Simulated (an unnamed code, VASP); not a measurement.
TiAl: VASP beside the unnamed code

```
CELL_PARAMETERS angstrom
4.01255 0.00000 -0.00203
0.00000 4.01255 0.00000
-2.00727 0.00000 1.97012
ATOMIC_POSITIONS crystal
Ti 0.00000 0.00000 0.00000
Al 0.50000 0.50000 0.00000
```

Change from the starting cell: band edges of the strained film's bulk.

Alike in both runs: task single point; functional PBEsol; k mesh 9 × 9 × 17; occupations gaussian, width 0.1 eV; no spin polarisation.

|  | VASP | unnamed code |
| --- | --- | --- |
| version | VASP 6.6.1 | unnamed code |
| potentials or method | VASP PAW PBE potentials, release 64 (Ti_sv, Al) | scalar-relativistic, plane waves, PAW |
| plane-wave cutoff (eV) | 520 | 420 |
| valence electrons in the cell | 15 | 15 |

|  | VASP | unnamed code | unnamed code less VASP |
| --- | --- | --- | --- |
| gap on the k mesh at the Fermi level (eV) | none | none | - |
| pressure (GPa) | -0.6 | -0.6 | 0.00 |
| traceless stress, the component that is largest in VASP (GPa) | -1.33 | -1.32 | +0.010 |

VASP's potentials were made for PBE, not for PBEsol. A gap of «none» marks a metal or a gap that the smearing closes. With one functional, cell and mesh, what is left measures potentials, basis and numerics.

How long it took:

- unnamed code: 3.3 s of wall time on 4 threads of an Arm Neoverse V1, started by `dft run input.yaml --threads 4 --pin off --max-ram 10240MiB --backend cpu --events-out ev --progress --plain --runs-dir out`.

Each time is that of a single run on a shared host, so it is rough. A time includes anything else that the run computed. The unnamed code was a development build. These times show the scale of the cost.
